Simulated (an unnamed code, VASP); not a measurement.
**B2Te: VASP beside the unnamed code**

```
B Te
1.0
     6.22508    0.00000    0.00000
    -3.11254    5.39108    0.00000
     0.00000    0.00000    3.68706
B Te
6 3
Cartesian
  0.0000 1.3046 0.0000
  5.0953 0.6523 2.4580
  1.9828 4.7388 1.2290
  3.1125 4.0865 0.0000
  -1.9828 4.7388 2.4580
  1.1298 0.6523 1.2290
  3.1125 0.0000 0.0000
  1.5563 2.6955 2.4580
  -1.5563 2.6955 1.2290
```

Alike in both runs: functional PBE; k mesh 3 × 3 × 6; occupations gaussian, width 0.1 eV; no spin polarisation.

The unnamed code relaxed the structure, and its values are those at the end. VASP's run is a single point on that final structure, the one shown.

|  | VASP | unnamed code |
| --- | --- | --- |
| version | VASP 6.6.1 | unnamed code |
| potentials or method | VASP PAW PBE potentials, release 64 (B, Te) | scalar-relativistic, plane waves, PAW |
| plane-wave cutoff (eV) | 500 | 420 |
| valence electrons in the cell | 36 | 66 |

```tsv
	VASP	unnamed code	unnamed code less VASP
gap on the k mesh at the Fermi level (eV)	none	none	-
pressure (GPa)	0.2	0.1	-0.02
rms of the force components (eV/Å)	0.014	0.017	+0.0031
```

A gap of «none» marks a metal or a gap that the smearing closes. The functional is the same, so the differences come from potentials, cutoffs and numerics. VASP's potentials hold 36 valence electrons a cell and the unnamed code's 66, so a difference there can come from the potentials and not from the codes.

The k mesh is coarse, so the values compare programs but aren't converged. Neither program's run includes spin-orbit coupling.

Run times:

- unnamed code: 31 s of wall time on 1 thread of an Intel Xeon Platinum 8259CL (Skylake/Cascade Lake), started by `dft run input.yaml --threads 1 --pin off --max-ram 2560MiB --backend cpu --events-out ev --progress --plain --runs-dir out`.

Each time is that of a single run on a host shared with other jobs, which can slow it. The unnamed code's time covers its whole relaxation, of 3 steps. The unnamed code was a development build. These times show the scale of the cost.
